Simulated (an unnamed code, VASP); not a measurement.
K in VASP and in the unnamed code

```
K
1.0
     0.00000    5.01435    5.01435
     5.01435    0.00000    5.01435
     5.01435    5.01435    0.00000
K
3
Cartesian
  2.5072 2.5072 2.5072
  7.5215 7.5215 7.5215
  5.0144 5.0144 5.0144
```

Alike in both runs: functional PBE; k mesh 4 × 4 × 4; occupations gaussian, width 0.1 eV; no spin polarisation.

The unnamed code relaxed the structure, and its values are those at the end. VASP's run is a single point on that final structure, the one shown.

```csv
,VASP,unnamed code
version,VASP 6.6.1,unnamed code
potentials or method,"VASP PAW PBE potentials, release 64 (K_sv), cutoff 520 eV","scalar-relativistic, plane waves, PAW"
valence electrons in the cell,27,27
```

```tsv
	VASP	unnamed code	unnamed code less VASP
gap on the k mesh at the Fermi level (eV)	none	none	-
pressure (GPa)	0.2	0.2	+0.01
```

A gap of «none» marks a metal or a gap that the smearing closes.

How long it took:

- unnamed code: 2.7 s of wall time on 2 threads of an Arm Neoverse V2, started by `dft run input.yaml --threads 2 --pin off --max-ram 5120MiB --backend cpu --events-out ev --progress --plain --runs-dir out`.

Each run was timed once on a shared host, so it is rough. The unnamed code's time covers its whole relaxation, of 2 steps. The unnamed code was a development build. These times show the scale of the cost.
